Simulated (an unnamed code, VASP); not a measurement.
C in VASP and in the unnamed code

```
C
1.0
     0.00000    1.75906    1.78156
     1.75906    0.00000    1.78156
     1.75906    1.75906    0.00000
C
2
Direct
  0.00000 0.00000 0.00000
  0.25000 0.25000 0.25000
```

Change from the starting cell: strained cell.

Alike in both runs: functional PBEsol; k mesh 10 × 10 × 10; occupations gaussian, width 0.02 eV; no spin polarisation.

The unnamed code relaxed the structure, and its values are those at the end. VASP's run is a single point on that final structure, the one shown.

```csv
,VASP,unnamed code
version,VASP 6.6.1,unnamed code
potentials or method,"VASP PAW PBE potentials, release 64 (C)","scalar-relativistic, plane waves, PAW"
plane-wave cutoff (eV),600,600
valence electrons in the cell,8,8
```

The unnamed code gave:

* gap on the k mesh at the Fermi level (eV): 3.94
* least direct gap on the mesh (eV): 5.50
* pressure (GPa): 8.1

Question: Estimate VASP's values.

Answer: gap on the k mesh at the Fermi level (eV): 3.93; least direct gap on the mesh (eV): 5.50; pressure (GPa): 8.7.

VASP's potentials were made for PBE, not for PBEsol, and the unnamed code warns of the same on its side. With one functional, cell and mesh, what is left measures potentials, basis and numerics. The unnamed code's warnings: stress scf threshold loose.

Time and hardware:

|  | VASP | unnamed code |
| --- | --- | --- |
| wall time | not given | 0.64 s |
| run on | 1 core | 4 threads |
| processor | Intel Xeon 8259CL | Arm Neoverse V1 |
| launch command | `mpirun -np 1 vasp_std > vasp.out` | `dft run input.yaml --threads 4 --pin off --max-ram 10240MiB --backend cpu --events-out ev --progress --plain --runs-dir out` |

Each time is that of a single run on a host shared with other jobs, which can slow it. The unnamed code's time covers its whole relaxation. The unnamed code was a development build.
